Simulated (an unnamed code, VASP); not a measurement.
La2SnO4: VASP beside the unnamed code

```
CELL_PARAMETERS angstrom
-0.00011 -4.09324 -0.01418
4.09196 0.00012 0.00204
-2.04247 2.07070 7.31599
ATOMIC_POSITIONS crystal
La 0.36517 0.36507 0.73010
La 0.68882 0.69268 0.38465
Sn 0.03144 0.02939 0.05927
O 0.97323 0.47060 0.94156
O 0.47289 0.97050 0.94158
O 0.26422 0.76586 0.53138
O 0.76423 0.26591 0.53147
```

Change from the starting cell: cell x1, atoms moved at random (sigma 0.15 Å) and cell strained at random (1.5 %), then relaxed without symmetry.

Alike in both runs: functional PBE; k mesh 4 × 4 × 4; occupations gaussian, width 0.1 eV; no spin polarisation.

The unnamed code relaxed the structure, and its values are those at the end. VASP's run is a single point on that final structure, the one shown.

|  | VASP | unnamed code |
| --- | --- | --- |
| version | VASP 6.6.1 | unnamed code |
| potentials or method | VASP PAW PBE potentials, release 64 (La, Sn_d, O) | scalar-relativistic, plane waves, PAW |
| plane-wave cutoff (eV) | 520 | 420 |
| valence electrons in the cell | 60 | 60 |

|  | VASP | unnamed code | unnamed code less VASP |
| --- | --- | --- | --- |
| gap on the k mesh at the Fermi level (eV) | 1.83 | 1.85 | +0.020 |
| least direct gap on the mesh (eV) | 2.31 | 2.32 | +0.009 |
| pressure (GPa) | -0.2 | -0.1 | +0.11 |
| rms of the force components (eV/Å) | 0.017 | 0.003 | -0.0145 |

The functional is the same, so the differences come from potentials, cutoffs and numerics.

Spin-orbit coupling is off throughout.

Cost of the runs:

- unnamed code: 64 s of wall time on 1 thread of an AMD EPYC 9R45 (Zen 5), started by `dft run input.yaml --threads 1 --pin off --max-ram 2560MiB --backend cpu --events-out ev --progress --plain --runs-dir out`.

Each run was timed once on a host shared with other jobs, which can slow it. The unnamed code's time covers its whole relaxation, of 7 steps. The unnamed code was a development build. These times show the scale of the cost.
